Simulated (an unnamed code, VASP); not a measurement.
# MoSe in VASP and in the unnamed code

```xyz
4
Lattice="3.2285 0.0000 0.0000 -1.6142 2.7960 0.0000 0.0000 0.0000 7.1137" Properties=species:S:1:pos:R:3 pbc="T T T"
Mo    0.0000    0.0000    0.0000
Mo    0.0000    0.0000    3.5569
Se    0.0000    1.8640    1.7784
Se    1.6142    0.9320    5.3353
```

Alike in both runs: task single point; functional PBEsol; k mesh 12 × 12 × 6; occupations gaussian, width 0.1 eV; collinear spin.

|  | VASP | unnamed code |
| --- | --- | --- |
| version | VASP 6.6.1 | unnamed code |
| potentials or method | VASP PAW PBE potentials, release 64 (Mo_sv, Se) | scalar-relativistic, plane waves, PAW |
| plane-wave cutoff (eV) | 520 | 420 |
| valence electrons in the cell | 40 | 60 |

|  | VASP | unnamed code | unnamed code less VASP |
| --- | --- | --- | --- |
| gap on the k mesh at the Fermi level (eV) | none | none | - |
| pressure (GPa) | 0.5 | 0.0 | -0.47 |
| traceless stress, the component that is largest in VASP (GPa) | 0.12 | 0.03 | -0.087 |
| net moment per atom (μB) | 0.00 | 0.00 | 0.000 |

VASP's potentials were made for PBE, not for PBEsol. A gap of «none» marks a metal or a gap that the smearing closes. VASP's potentials hold 40 valence electrons a cell and the unnamed code's 60, so a difference there can come from the potentials and not from the codes. The unnamed code's warnings: seeded moment not kept.

How long it took:

- unnamed code: 58 s of wall time on 1 thread of an AMD EPYC (Zen 3), started by `dft run input.yaml --threads 1 --pin off --max-ram 2560MiB --backend cpu --events-out ev --progress --plain --runs-dir out`.

Each run was timed once on a shared host, so it is rough. A time includes anything else that the run computed. The unnamed code was a development build. These times show the scale of the cost.
